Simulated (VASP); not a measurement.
Set up this calculation in VASP 6.6.1, as the native input.

```yaml
Task: single point
Functional: LDA
Potentials_or_basis: VASP PAW LDA potentials, release 64 (Ge_d, Si)
Cutoff: 500 eV
k_mesh: 6 × 6 × 4
Occupations: fermi-dirac, width 0.02 eV
Spin: no spin polarisation
Dipole_correction: no
Further_INCAR_settings: ALGO = Normal; EDIFF = 1e-06; NBANDS = 26
```

The structure of SiGe lies in POSCAR:

```
SiGe
1.0
    4.1812584869      0.0000000000      0.0000000000
   -2.0906292435      3.6210760695      0.0000000000
    0.0000000000      0.0000000000      5.5207042643
Ge Si
2 2
Direct
    0.3333333333      0.6666666667      0.2500000000
    0.6666666667      0.3333333333      0.7500000000
    0.6666666667      0.3333333333      0.2500000000
    0.3333333333      0.6666666667      0.7500000000
```

The input as run:

INCAR

```
PREC     = Accurate       # precision mode
ENCUT    = 500            # plane-wave cutoff, eV
EDIFF    = 1E-6           # SCF threshold, eV
ISMEAR   = -1             # smearing method
SIGMA    = 0.02           # smearing width, eV
LREAL    = F              # projectors in reciprocal space
LASPH    = T              # aspherical terms in the spheres
NELM     = 120            # most SCF steps
ALGO     = Normal         # electronic algorithm
ISIF     = 2              # what is computed and relaxed
LWAVE    = F              # write WAVECAR
LCHARG   = T              # write CHGCAR
GGA      = CA             # functional
LELF     = T              # ELF
LVHAR    = T            
NBANDS   = 26             # bands
GGA_COMPAT= F
```

KPOINTS

```
regular mesh
0
Gamma
  6 6 4
```

Potentials or basis: VASP PAW LDA potentials, release 64 (Ge_d, Si).

Run with:

```bash
$ cat potpaw_LDA.64/Ge_d/POTCAR potpaw_LDA.64/Si/POTCAR > POTCAR
$ mpirun -np 1 vasp_std > vasp.out
```

Results of the run:

```json
{"Pressure": "-2.2 GPa", "Band gap on the k mesh": "zero (bands 18 and 19 overlap by 2.29 eV)"}
```

It took 15 s on 1 thread of Intel(R) Xeon(R) 6975P-C (Granite Rapids), with other jobs on the host, peak memory 0.17 GiB.
